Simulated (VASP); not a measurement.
# BP (F-43m) in VASP: notebook

The runs below take BP through single point, with PBE0, PBE-based screened hybrid with 15 % exact exchange.

Everything below comes from runs of VASP 6.6.1. Logs are shortened: lines on timing, memory, paths and dates and some standing lists are left out, and cuts for length are marked.

### 1 The cell of the first run

It takes space group F-43m (No. 216, cubic). Conventional cell: a = 4.537 Å, b = 4.537 Å, c = 4.537 Å, α = 90.00°, β = 90.00°, γ = 90.00°. B (site symmetry -43m) has 4 P at 1.96 Å within 2.6 Å. P (site symmetry -43m) has 4 B at 1.96 Å within 2.6 Å.

### 2 Single point, PBE0

The input, POSCAR:

```
BP
1.0
    0.0000000000      2.2683155501      2.2683155501
    2.2683155501      0.0000000000      2.2683155501
    2.2683155501      2.2683155501      0.0000000000
B P
1 1
Direct
    0.0000000000      0.0000000000      0.0000000000
    0.2500000000      0.2500000000      0.2500000000
```

The input, INCAR.step1:

```
PREC = Accurate
ENCUT = 420
EDIFF = 1E-5
ISMEAR = 0
SIGMA = 0.01
LREAL = False
LASPH = True
NELM = 120
ALGO = Normal
ISIF = 2
LWAVE = True
LCHARG = False
GGA = PE
NBANDS = 11
GGA_COMPAT = False
```

The input, INCAR.step2:

```
PREC = Accurate
ENCUT = 420
EDIFF = 1E-6
ISMEAR = 0
SIGMA = 0.01
LREAL = False
LASPH = True
NELM = 120
ALGO = Normal
ISIF = 2
LWAVE = False
LCHARG = False
GGA = PE
LHFCALC = True
AEXX = 0.25
PRECFOCK = Normal
ISTART = 1
NBANDS = 11
GGA_COMPAT = False
```

The input, KPOINTS:

```
regular mesh
0
Gamma
  4 4 4
```

Potentials or basis: VASP PAW PBE potentials, release 64 (B, P).

Command:

```
cat potpaw_PBE.64/B/POTCAR potpaw_PBE.64/P/POTCAR > POTCAR
cp INCAR.step1 INCAR
mpirun -np 1 vasp_std > vasp.out
cp INCAR.step2 INCAR
mpirun -np 1 vasp_std > vasp.out
```

OUTCAR:

```text
PREC = Accurate
   ENCUT = 420
   EDIFF = 1E-6
   ISMEAR = 0
   LREAL = False
   LASPH = True
   NELM = 120
   ISIF = 2
   GGA = PE
   LHFCALC = True
   AEXX = 0.25
   PRECFOCK = Normal
   ISTART = 1

 ion  position               nearest neighbor table
   1  0.000  0.000  0.000-   2 1.96   2 1.96   2 1.96   2 1.96
   2  0.250  0.250  0.250-   1 1.96   1 1.96   1 1.96   1 1.96

  LATTYP: Found a face centered cubic cell.
 ALAT       =     4.5366311002

  Lattice vectors:

 A1 = (   0.0000000000,   2.2683155501,   2.2683155501)
 A2 = (   2.2683155501,   0.0000000000,   2.2683155501)
 A3 = (   2.2683155501,   2.2683155501,   0.0000000000)

Analysis of symmetry for initial positions (statically):
=====================================================================
 Subroutine PRICEL returns:
 Original cell was already a primitive cell.

 Routine SETGRP: Setting up the symmetry group for a
 face centered cubic supercell.

 Subroutine GETGRP returns: Found 24 space group operations
 (whereof 24 operations were pure point group operations)
 out of a pool of 48 trial point group operations.

The static configuration has the point symmetry T_d .

Analysis of symmetry for dynamics (positions and initial velocities):
=====================================================================
 Subroutine PRICEL returns:
 Original cell was already a primitive cell.

 Routine SETGRP: Setting up the symmetry group for a
 face centered cubic supercell.

 Subroutine GETGRP returns: Found 24 space group operations
 (whereof 24 operations were pure point group operations)
 out of a pool of 48 trial point group operations.

The dynamic configuration has the point symmetry T_d .

 Subroutine INISYM returns: Found 24 space group operations
 (whereof 24 operations are pure point group operations),
 and found     1 'primitive' translations

----------------------------------------------------------------------------------------

                                     Primitive cell

  volume of cell :      23.3421

  direct lattice vectors                    reciprocal lattice vectors
     0.000000000  2.268315550  2.268315550    -0.220427885  0.220427885  0.220427885
     2.268315550  0.000000000  2.268315550     0.220427885 -0.220427885  0.220427885
     2.268315550  2.268315550  0.000000000     0.220427885  0.220427885 -0.220427885

  length of vectors
     3.207882615  3.207882615  3.207882615     0.381792297  0.381792297  0.381792297

  position of ions in fractional coordinates (direct lattice)
     0.000000000  0.000000000  0.000000000
     0.250000000  0.250000000  0.250000000

  ion indices of the primitive-cell ions
   primitive index   ion index
                 1           1
                 2           2

----------------------------------------------------------------------------------------

 KPOINTS: regular mesh

Automatic generation of k-mesh.
 Grid dimensions read from file:
 generate k-points for:    4    4    4

 Generating k-lattice:

  Cartesian coordinates                     Fractional coordinates (reciprocal lattice)
    -0.055106971  0.055106971  0.055106971     0.250000000  0.000000000  0.000000000
     0.055106971 -0.055106971  0.055106971     0.000000000  0.250000000  0.000000000
     0.055106971  0.055106971 -0.055106971     0.000000000  0.000000000  0.250000000

  Length of vectors
     0.095448074  0.095448074  0.095448074

  Shift w.r.t. Gamma in fractional coordinates (k-lattice)
     0.000000000  0.000000000  0.000000000

 Subroutine IBZKPT returns following result:
 ===========================================

 Found      8 irreducible k-points:

 Following reciprocal coordinates:
            Coordinates               Weight
  0.000000  0.000000  0.000000      1.000000
  0.250000  0.000000  0.000000      8.000000
  0.500000  0.000000  0.000000      4.000000
  0.250000  0.250000  0.000000      6.000000
  0.500000  0.250000  0.000000     24.000000
 -0.250000  0.250000  0.000000     12.000000
  0.500000  0.500000  0.000000      3.000000
 -0.250000  0.500000  0.250000      6.000000
   k-points           NKPTS =      8   k-points in BZ     NKDIM =     64   number of bands    NBANDS=     11
   number of dos      NEDOS =    301   number of ions     NIONS =      2
   total plane-waves  NPLWV =  13824
   dimension x,y,z NGX =    24 NGY =   24 NGZ =   24
   dimension x,y,z NGXF=    48 NGYF=   48 NGZF=   48
   ions per type =               1   1
   NGX,Y,Z   is equivalent  to a cutoff of  12.44, 12.44, 12.44 a.u.
   NGXF,Y,Z  is equivalent  to a cutoff of  24.88, 24.88, 24.88 a.u.
 SYSTEM =  unknown system
   PREC   = accura    normal or accurate (medium, high low for compatibility)
   ISTART =      1    job   : 0-new  1-cont  2-samecut
   ICHARG =      0    charge: 1-file 2-atom 10-const
   ISPIN  =      1    spin polarized calculation?
   LNONCOLLINEAR =      F non collinear calculations
   LSORBIT =      F    spin-orbit coupling
   LASPH  =      T    aspherical Exc in radial PAW
   ENCUT  =  420.0 eV  30.87 Ry    5.56 a.u.   5.36  5.36  5.36*2*pi/ulx,y,z
   NELM   =    120;   NELMIN=  2; NELMDL=  0     # of ELM steps
   EDIFF  = 0.1E-05   stopping-criterion for ELM
   LREAL  =      F    real-space projection
   EDIFFG = 0.1E-04   stopping-criterion for IOM
   NSW    =      0    number of steps for IOM
   IBRION =     -1    ionic relax: 0-MD 1-quasi-New 2-CG
   NFREE  =      0    steps in history (QN), initial steepest desc. (CG)
   ISIF   =      2    stress and relaxation
   ISYM   =      3    0-nonsym 1-usesym 2-fastsym
   POTIM  = 0.5000    time-step for ionic-motion
   TEBEG  =    0.0;   TEEND  =   0.0 temperature during run
   PSTRESS=    0.0 pullay stress
   NELECT =       8.0000    total number of electrons
   NUPDOWN=      -1.0000    fix difference up-down
   EMIN   =  10.00;   EMAX   =-10.00  energy-range for DOS
   EFERMI =   0.00;   METHOD = LEGACY
   ISMEAR =     0;   SIGMA  =   0.01  broadening in eV -4-tet -1-fermi 0-gaus
   EFERMI_NEDOS =   21; number of points for ismear=-14 and -15
   IALGO  =     38    algorithm
   IMIX   =      1    mixing-type and parameters
     AMIX     =   0.40;   BMIX     =  1.00
     AMIX_MAG =   1.60;   BMIX_MAG =  1.00
  volume/ion in A,a.u.               =      11.67        78.76
  Fermi-wavevector in a.u.,A,eV,Ry     =   1.145666  2.164995 17.858335  1.312551
  Thomas-Fermi vector in A             =   2.282353
   LORBIT       =      0    0 simple, 1 ext, 2 COOP (PROOUT), +10 PAW based schemes
   GGA     = PE    functional components
   LHFCALC =     T    Hartree Fock is set to
   PRECFOCK=normal    Normal, Fast or Accurate (Low or Medium for compatibility)
   ENCUT4O =  -1.0   cutoff for four orbital integrals eV
   NKREDX  =     1    reduce k-point grid by
   NKREDY  =     1    reduce k-point grid by
   NKREDZ  =     1    reduce k-point grid by
   AEXX    =    0.2500 exact exchange contribution
   HFSCREEN=    0.0000 screening length (either q_TF or 0.3 A-1)
   HFSCREENC=   0.0000 screening length for correlation (either q_TF or 0.3 A-1)
   ENCUTFOCK=  -1.0 apply spherical cutoff to Coloumb kernel
   IVDW    =     0    specifies the selected vdW correction
   LEPSILON=     F    determine dielectric tensor
   LRPA    =     F    only Hartree local field effects (RPA)
 non-spin polarized calculation
 Gauss-broadening in eV      SIGMA  =   0.01
  energy-cutoff  :      420.00
  volume of cell :       23.34
 maximum number of plane-waves:       465
 NGX is ok and might be reduce to    24

 number of electron       8.0000000 magnetization

 Free energy of the ion-electron system (eV)
  ---------------------------------------------------
  ext. energy  EPLUGINS =         0.00000000
  ---------------------------------------------------
  free energy    TOTEN  =       -15.66143710 eV

  energy without entropy =      -15.66143710  energy(sigma->0) =      -15.66143710

 E-fermi :   6.6831     XC(G=0):  -8.5972

 val. band max:        6.6192860251   @ k =   0.0000   0.0000   0.0000
 cond. band min:       9.4951410105   @ k =   0.5000   0.5000   0.0000
 fundamental gap:      2.8758549854
 Fermi energy:         6.6830614187

 k-point     1 :       0.0000    0.0000    0.0000
  band No.  band energies     occupation
      1     -10.4957      2.00000
      2       6.6193      2.00000
      3       6.6193      2.00000
      4       6.6193      2.00000
      5      11.7660      0.00000
      6      11.7660      0.00000
      7      11.7660      0.00000
      8      16.1670      0.00000
      9      20.0403      0.00000
     10      20.8816      0.00000
     11      20.8816      0.00000

 k-point     2 :       0.2500    0.0000    0.0000
  band No.  band energies     occupation
      1      -9.2792      2.00000
      2       1.2993      2.00000
      3       5.4098      2.00000
      4       5.4098      2.00000
      5      12.4142      0.00000
      6      13.2315      0.00000
      7      13.2315      0.00000
      8      18.4579      0.00000
      9      19.6289      0.00000
     10      19.6289      0.00000
     11      21.6983      0.00000

 k-point     3 :       0.5000    0.0000    0.0000
  band No.  band energies     occupation
      1      -6.8256      2.00000
      2      -3.3936      2.00000
      3       4.6799      2.00000
      4       4.6799      2.00000
      5      12.1970      0.00000
      6      13.1505      0.00000
      7      13.1505      0.00000
      8      18.7978      0.00000
      9      23.6420      0.00000
     10      23.6420      0.00000
     11      23.7329      0.00000
[... 43 lines left out ...]
 k-point     7 :       0.5000    0.5000    0.0000
  band No.  band energies     occupation
      1      -5.0948      2.00000
      2      -2.9610      2.00000
      3       2.0788      2.00000
      4       2.0788      2.00000
      5       9.4951      0.00000
      6       9.8409      0.00000
      7      21.2874      0.00000
      8      21.2874      0.00000
      9      24.4304      0.00000
     10      25.8638      0.00000
     11      27.0261      0.00000

 k-point     8 :      -0.2500    0.5000    0.2500
  band No.  band energies     occupation
      1      -4.7926      2.00000
      2      -2.3948      2.00000
      3       0.4250      2.00000
      4       0.6472      2.00000
      5      13.7657      0.00000
      6      15.1940      0.00000
      7      15.9760      0.00000
      8      16.1706      0.00000
      9      21.9432      0.00000
     10      25.3790      0.00000
     11      25.5368      0.00000

------------------------ aborting loop because EDIFF is reached ----------------------------------------

  FORCE on cell =-STRESS in cart. coord.  units (eV):
  Direction    XX          YY          ZZ          XY          YZ          ZX
  --------------------------------------------------------------------------------------
  -------------------------------------------------------------------------------------
  Total       -0.1631221     -0.1631221     -0.1631221      0.0000000     -0.0000000      0.0000000
  in kB      -11.1965193    -11.1965193    -11.1965193      0.0000000     -0.0000000      0.0000000
  external PRESSURE =     -11.1965193 kB  Pullay stress =       0.0000000 kB

 VOLUME and BASIS-vectors are now :
 -----------------------------------------------------------------------------
  energy-cutoff  :      420.00
  volume of cell :       23.34
      direct lattice vectors                 reciprocal lattice vectors
     0.000000000  2.268315550  2.268315550    -0.220427885  0.220427885  0.220427885
     2.268315550  0.000000000  2.268315550     0.220427885 -0.220427885  0.220427885
     2.268315550  2.268315550  0.000000000     0.220427885  0.220427885 -0.220427885

 POSITION                                       TOTAL-FORCE (eV/Angst)
 -----------------------------------------------------------------------------------
      0.00000      0.00000      0.00000         0.000000      0.000000     -0.000000
      1.13416      1.13416      1.13416        -0.000000      0.000000      0.000000
 -----------------------------------------------------------------------------------
    total drift:                               -0.000000     -0.000001     -0.000001

  FREE ENERGIE OF THE ION-ELECTRON SYSTEM (eV)
  ---------------------------------------------------
  free  energy   TOTEN  =       -15.6614371006 eV

  energy  without entropy=      -15.6614371006  energy(sigma->0) =      -15.66143710
```

It took 57 s on 1 thread of AMD EPYC 7R43 (Zen 3), shared host; peak memory 0.09 GiB.

What came out:

| Quantity | Value |
| --- | --- |
| Free energy | -15.6614 eV |
| Pressure | -1.1 GPa |
| Band gap on the k mesh | 2.88 eV (least direct gap 5.15 eV) |

Caveat: the k points lie up to 0.60 Å⁻¹ apart; the PAW data sets were made with another functional, which shifts forces and pressure a little. A k mesh can miss the band edges.

(Continued in part 2 of 2.)
